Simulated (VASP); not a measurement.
# Si11N16 (a cell with a defect) in VASP: further runs, part 2 of 2

VASP 6.6.1. Earlier steps stand in the parts before.

## Step 3: Single point, LDA

INCAR reads:

```
SYSTEM = Si11N16
ALGO     = Normal         ! electronic algorithm
EDIFF    = 1E-6           ! SCF threshold, eV
ENCUT    = 520            ! plane-wave cutoff, eV
GGA      = CA             ! functional
GGA_COMPAT= .False.      
ISIF     = 2              ! what is computed and relaxed
ISMEAR   = -1             ! smearing method
LASPH    = .True.         ! aspherical terms in the spheres
LCHARG   = .True.         ! write CHGCAR
LELF     = .True.         ! ELF
LREAL    = .False.        ! projectors in reciprocal space
LVHAR    = .True.       
LWAVE    = .False.        ! write WAVECAR
NBANDS   = 81             ! bands
NELECT   = 128.0        
NELM     = 120            ! most SCF steps
PREC     = Accurate       ! precision mode
SIGMA    = 0.01           ! smearing width, eV
```

KPOINTS reads:

```
Automatic mesh
0
Gamma
  1 1 1
  0.25 0.25 0.25
```

POSCAR reads:

```
Si11N16
1.0
    7.6639217100      0.0000000000      0.0000000000
   -3.8319608600      6.6371509000      0.0000000000
    0.0000000000      0.0000000000      5.8525451500
Si N
11 16
Direct
    0.1937980900      0.8187439700      0.3891433500
    0.4138378900      0.2353562800      0.1214739200
    0.8293941200      0.5932239300      0.1139335800
    0.2016657800      0.4147433900      0.3800452900
    0.5847636300      0.7730240400      0.3645344600
    0.7822026200      0.1764990700      0.1261784000
    0.2124992100      0.8269697400      0.8682288400
    0.6344599900      0.4684760900      0.5352446500
    0.1961888500      0.4142405900      0.8831321400
    0.5884220000      0.7623343600      0.8727288000
    0.7868461900      0.1780616300      0.6299399800
    0.3258788700      0.6746020000      0.3646116500
    0.6718897900      0.3246348700      0.1337186100
    0.9358092600      0.6478928100      0.3724841000
    0.2853778700      0.9731316400      0.1326428000
    0.6723720800      0.7064026500      0.1213776600
    0.3970504400      0.3558887200      0.3747957400
    0.0441762100      0.3229413100      0.1351845700
    0.7182706900      0.0321518900      0.3749165600
    0.3345419900      0.6774842400      0.8785206200
    0.6759420500      0.3073089400      0.6577961600
    0.9709309600      0.6573116400      0.8903318500
    0.2723460200      0.9544949200      0.6244669400
    0.6485028900      0.6940624500      0.6150441500
    0.3620095500      0.3378896200      0.8998174400
    0.0535309800      0.3212216900      0.6261930100
    0.7230808900      0.0268619200      0.8780502500
```

Potentials or basis: VASP PAW LDA potentials, release 64 (Si, N).

The run is started by

```bash
> cat potpaw_LDA.64/Si/POTCAR potpaw_LDA.64/N/POTCAR > POTCAR
> mpirun -np 1 vasp_std > vasp.out
```

OUTCAR:

```text
SYSTEM = Si11N16
   EDIFF = 1E-6
   ENCUT = 520
   GGA = CA
   ISIF = 2
   ISMEAR = -1
   LASPH = .True.
   LREAL = .False.
   NELECT = 128.0
   NELM = 120
   PREC = Accurate

 ion  position               nearest neighbor table
   1  0.194  0.819  0.389-  23 1.65  14 1.74  15 1.82  12 1.84   7 2.81   3 2.92   7 3.05   4 3.13

   2  0.414  0.235  0.121-  25 1.66  13 1.74  15 1.74  17 1.79   8 2.98   9 2.98   3 2.99   4 3.01
                             6 3.07   7 3.09
   3  0.829  0.593  0.114-  22 1.61  14 1.67  13 1.80  16 1.80   8 2.79   1 2.92   7 2.94   2 2.99
                             6 3.03  10 3.08
   4  0.202  0.415  0.380-  12 1.73  26 1.75  17 1.77  18 1.78   5 2.85   9 2.91   9 2.94   2 3.01
                            11 3.13   1 3.13
   5  0.585  0.773  0.365-  19 1.72  12 1.73  24 1.75  16 1.75   8 2.73   4 2.85  10 2.88  10 2.98
                             6 3.02  11 3.10
   6  0.782  0.176  0.126-  13 1.72  18 1.74  19 1.74  27 1.76  11 2.90  11 2.95   5 3.02   3 3.03
                             2 3.07   9 3.10  10 3.13
   7  0.212  0.827  0.868-  22 1.65  23 1.66  20 1.81  15 1.83   1 2.81   3 2.94   1 3.05   2 3.09
                             9 3.10
   8  0.634  0.468  0.535-  21 1.59  24 1.74  17 1.83  14 2.23   5 2.73   3 2.79   2 2.98  11 3.04
                            10 3.15
   9  0.196  0.414  0.883-  25 1.65  20 1.75  26 1.78  18 1.79  10 2.85   4 2.91   4 2.94   2 2.98
[... 7 lines left out ...]
  14  0.936  0.648  0.372-   3 1.67   1 1.74   8 2.23
  15  0.285  0.973  0.133-   2 1.74   1 1.82   7 1.83
  16  0.672  0.706  0.121-  10 1.73   5 1.75   3 1.80
  17  0.397  0.356  0.375-   4 1.77   2 1.79   8 1.83
  18  0.044  0.323  0.135-   6 1.74   4 1.78   9 1.79
  19  0.718  0.032  0.375-   5 1.72   6 1.74  11 1.78
  20  0.335  0.677  0.879-  10 1.72   9 1.75   7 1.81
  21  0.676  0.307  0.658-   8 1.59  11 1.60
  22  0.971  0.657  0.890-   3 1.61   7 1.65
  23  0.272  0.954  0.624-   1 1.65   7 1.66
  24  0.649  0.694  0.615-  10 1.73   8 1.74   5 1.75
  25  0.362  0.338  0.900-   9 1.65   2 1.66
  26  0.054  0.321  0.626-   4 1.75  11 1.77   9 1.78
  27  0.723  0.027  0.878-  10 1.76   6 1.76  11 1.77

  LATTYP: Found a hexagonal cell.
 ALAT       =     7.6639217100
 C/A-ratio  =     0.7636488695

  Lattice vectors:

 A1 = (   7.6639217100,   0.0000000000,   0.0000000000)
[... 188 lines left out ...]
   IVDW    =     0    specifies the selected vdW correction
   LEPSILON=     F    determine dielectric tensor
   LRPA    =     F    only Hartree local field effects (RPA)
 non-spin polarized calculation
  energy-cutoff  :      520.00
  volume of cell :      297.70
 maximum number of plane-waves:      8005
 NGX is ok and might be reduce to    60
   NGX = 29   NGY = 29   NGZ = 21

 number of electron     128.0000004 magnetization

 Free energy of the ion-electron system (eV)
  ---------------------------------------------------
  ext. energy  EPLUGINS =         0.00000000
  ---------------------------------------------------
  free energy    TOTEN  =      -208.86361682 eV

  energy without entropy =     -208.86361682  energy(sigma->0) =     -208.86361682

 E-fermi :   6.6329     XC(G=0): -11.0383

 val. band max:        6.3663496269   @ k =  -0.2500  -0.2500   0.2500
 cond. band min:       9.1098499119   @ k =   0.5000   0.2500   0.2500
 fundamental gap:      2.7435002850
 Fermi energy:         6.6329487854

 k-point     1 :       0.2500    0.2500    0.2500
  band No.  band energies     occupation
      1     -12.0377      2.00000
      2     -11.6791      2.00000
      3     -10.7987      2.00000
      4     -10.5452      2.00000
      5     -10.3559      2.00000
      6      -9.9095      2.00000
[... 463 lines left out ...]
     75      11.9077      0.00000
     76      12.0166      0.00000
 [bands above 76 left out]

------------------------ aborting loop because EDIFF is reached ----------------------------------------

  FORCE on cell =-STRESS in cart. coord.  units (eV):
  Direction    XX          YY          ZZ          XY          YZ          ZX
  --------------------------------------------------------------------------------------
  -------------------------------------------------------------------------------------
  Total       27.3209396     34.3612059     34.3222586     -2.0906746     -2.7004709      0.5369352
  in kB      147.0376964    184.9274814    184.7178723    -11.2517349    -14.5335785      2.8897147
  external PRESSURE =     172.2276834 kB  Pullay stress =       0.0000000 kB

 VOLUME and BASIS-vectors are now :
 -----------------------------------------------------------------------------
  energy-cutoff  :      520.00
  volume of cell :      297.70
      direct lattice vectors                 reciprocal lattice vectors
     7.663921710  0.000000000  0.000000000     0.130481500  0.075333529  0.000000000
    -3.831960860  6.637150900  0.000000000     0.000000000  0.150667058  0.000000000
     0.000000000  0.000000000  5.852545150     0.000000000  0.000000000  0.170865833

 POSITION                                       TOTAL-FORCE (eV/Angst)
 -----------------------------------------------------------------------------------
     -1.65214      5.43413      2.27748         0.016691     -0.112084      0.047318
      2.26975      1.56210      0.71093         0.034222      0.137211     -0.034445
      4.08320      3.93732      0.66680        -0.014500     -0.112629     -0.030068
     -0.04373      2.75271      2.22423        -0.055503      0.037811      0.059620
      1.51938      5.13068      2.13345         0.039057     -0.009329      0.050700
      5.31840      1.17145      0.73846         0.063093      0.100797      0.027128
[... 19 lines left out ...]
     -0.82065      2.13200      3.66482        -0.090798      0.012968      0.039992
      5.43870      0.17829      5.13883        -0.081990      0.074074      0.046091
 -----------------------------------------------------------------------------------
    total drift:                               -0.000220      0.000247      0.000619

  FREE ENERGIE OF THE ION-ELECTRON SYSTEM (eV)
  ---------------------------------------------------
  free  energy   TOTEN  =      -208.8636168190 eV

  energy  without entropy=     -208.8636168190  energy(sigma->0) =     -208.86361682
```

OSZICAR:

```text
N       E                     dE             d eps       ncg     rms          rms(c)
DAV:   1     0.651051288865E+03    0.65105E+03   -0.63970E+04   972   0.146E+03
DAV:   2    -0.194961237824E+03   -0.84601E+03   -0.81446E+03  1226   0.296E+02
DAV:   3    -0.248997438134E+03   -0.54036E+02   -0.53641E+02  1168   0.807E+01
DAV:   4    -0.250168041541E+03   -0.11706E+01   -0.11660E+01  1240   0.119E+01
DAV:   5    -0.250194712711E+03   -0.26671E-01   -0.26638E-01  1168   0.180E+00    0.426E+01
DAV:   6    -0.209896718731E+03    0.40298E+02   -0.16786E+02  1112   0.390E+01    0.194E+01
DAV:   7    -0.209419468427E+03    0.47725E+00   -0.86739E+00  1272   0.942E+00    0.898E+00
DAV:   8    -0.208967397751E+03    0.45207E+00   -0.10200E+00  1136   0.362E+00    0.365E+00
DAV:   9    -0.208863206262E+03    0.10419E+00   -0.15895E-01  1208   0.188E+00    0.758E-01
DAV:  10    -0.208864496729E+03   -0.12905E-02   -0.64166E-02  1216   0.905E-01    0.538E-01
DAV:  11    -0.208863571302E+03    0.92543E-03   -0.61166E-03  1160   0.318E-01    0.305E-01
DAV:  12    -0.208863598087E+03   -0.26785E-04   -0.17254E-03  1144   0.155E-01    0.592E-02
DAV:  13    -0.208863624778E+03   -0.26691E-04   -0.21173E-04  1288   0.598E-02    0.336E-02
DAV:  14    -0.208863616798E+03    0.79799E-05   -0.51327E-05  1168   0.301E-02    0.172E-02
DAV:  15    -0.208863616658E+03    0.13947E-06   -0.17445E-05  1200   0.159E-02    0.104E-02
DAV:  16    -0.208863616819E+03   -0.16086E-06   -0.40990E-06   920   0.836E-03
   1 F= -.20886362E+03 E0= -.20886362E+03  d E =-.250000E-12
```

stdout:

```text
POSCAR found type information on POSCAR SiN
 POSCAR found :  2 types and      27 ions
 scaLAPACK will be used
 -----------------------------------------------------------------------------
|                                                                             |
|                                                                             |
|     You have a (more or less) 'large supercell' and for larger cells it     |
|     might be more efficient to use real-space projection operators.         |
|     Therefore, try LREAL= Auto in the INCAR file.                           |
|     Mind: For very accurate calculation, you might also keep the            |
|     reciprocal projection scheme (i.e. LREAL=.FALSE.).                      |
|                                                                             |
 -----------------------------------------------------------------------------

 LDA part: xc-table for (Slater(with rela. corr.)+CA(PZ))
 , standard interpolation
 POSCAR, INCAR and KPOINTS ok, starting setup
 FFT: planning ... GRIDC
 FFT: planning ... GRID_SOFT
 FFT: planning ... GRID
 WAVECAR not read
 entering main loop
 the old and the new charge density differ
 old charge density:   124.00000 new  128.00000
    0.426E+01
```

Run time: 6.3 min. Hardware: 1 thread of AMD EPYC 7R43 (Zen 3), shared host; peak memory 0.31 GiB.

What came out:

```
Free energy   : -208.8636 eV
Largest force : 0.360 eV/Å
```

Forces in eV/Å, atoms in the order of the input:
```
Si   0.017 -0.112  0.047
Si   0.034  0.137 -0.034
Si  -0.015 -0.113 -0.030
Si  -0.056  0.038  0.060
Si   0.039 -0.009  0.051
Si   0.063  0.101  0.027
Si  -0.020 -0.097 -0.019
Si   0.071 -0.049  0.143
Si  -0.005  0.022 -0.070
Si   0.034 -0.009  0.017
Si   0.003  0.079 -0.018
N    0.036 -0.031  0.083
N    0.059  0.121 -0.060
N    0.070  0.139 -0.132
N    0.037 -0.130 -0.026
N   -0.083 -0.061  0.022
N    0.000  0.139 -0.209
N   -0.040  0.018  0.011
N   -0.084  0.055  0.006
N   -0.006 -0.045  0.083
N    0.071  0.057 -0.231
N    0.098  0.107  0.084
N    0.124 -0.338  0.018
N   -0.197 -0.118 -0.162
N   -0.077  0.011  0.255
N   -0.091  0.013  0.040
N   -0.082  0.074  0.046
```

Caveat: the cell carries a net charge on a neutralising background, which shifts energy and pressure; the cell is charged against a uniform background, so pressure and absolute levels hang on convention.

## Step 4: Single point, PBEsol

INCAR reads:

```
SYSTEM = Si11N16
PREC     = Accurate       ! precision mode
ENCUT    = 520            ! plane-wave cutoff, eV
EDIFF    = 1E-6           ! SCF threshold, eV
ISMEAR   = -1             ! smearing method
SIGMA    = 0.01           ! smearing width, eV
LREAL    = .FALSE.        ! projectors in reciprocal space
LASPH    = .TRUE.         ! aspherical terms in the spheres
NELM     = 120            ! most SCF steps
ALGO     = Normal         ! electronic algorithm
ISIF     = 2              ! what is computed and relaxed
LWAVE    = .FALSE.        ! write WAVECAR
LCHARG   = .FALSE.        ! write CHGCAR
GGA      = PS             ! functional
NBANDS   = 81             ! bands
NELECT   = 128.0        
GGA_COMPAT= .FALSE.
```

KPOINTS is that of step 3.

POSCAR is that of step 3.

Potentials or basis: VASP PAW PBE potentials, release 64 (Si, N).

The run is started by

```bash
> cat potpaw_PBE.64/Si/POTCAR potpaw_PBE.64/N/POTCAR > POTCAR
> mpirun -np 1 vasp_std > vasp.out
```

Run time: 6.8 min. Hardware: 1 thread of AMD EPYC 7R43 (Zen 3), shared host; peak memory 0.41 GiB.

Results (log left out):

| Item | Value |
| --- | --- |
| Free energy | -197.0840 eV |
| Largest force | 0.199 eV/Å |

Forces in eV/Å, atoms in the order of the input:
```
Si   0.018 -0.175 -0.046
Si   0.015  0.101  0.021
Si  -0.095 -0.146 -0.010
Si  -0.049  0.024  0.040
Si   0.018 -0.074  0.022
Si   0.053  0.091  0.006
Si   0.047 -0.063  0.063
Si   0.041  0.061 -0.015
Si  -0.130  0.051 -0.058
Si   0.026 -0.056  0.020
Si   0.106  0.026 -0.065
N   -0.058  0.042  0.058
N    0.056  0.129 -0.041
N    0.046  0.100  0.129
N    0.038 -0.133 -0.014
N    0.005 -0.050  0.035
N   -0.005  0.059 -0.101
N   -0.041 -0.025  0.016
N   -0.050  0.055  0.041
N   -0.085  0.008  0.087
N   -0.020 -0.010 -0.033
N    0.043  0.000 -0.194
N    0.103  0.018  0.020
N   -0.053 -0.020 -0.098
N    0.083 -0.009  0.022
N   -0.081 -0.053  0.053
N   -0.033  0.049  0.041
```

Levels at points of the mesh, in eV from the Fermi level:
```
           k point  band 60  band 61  band 62  band 63  band 64  band 65  band 66  band 67  band 68  band 69
(0.25, 0.25, 0.25)    -1.39    -1.13    -0.97    -0.74    -0.32     2.64     3.43     3.60     4.10     4.30
```

Caveat: the cell carries a net charge on a neutralising background, which shifts energy and pressure; the cell is charged against a uniform background, so pressure and absolute levels hang on convention; the PAW data sets were made with another functional, which shifts forces and pressure a little.
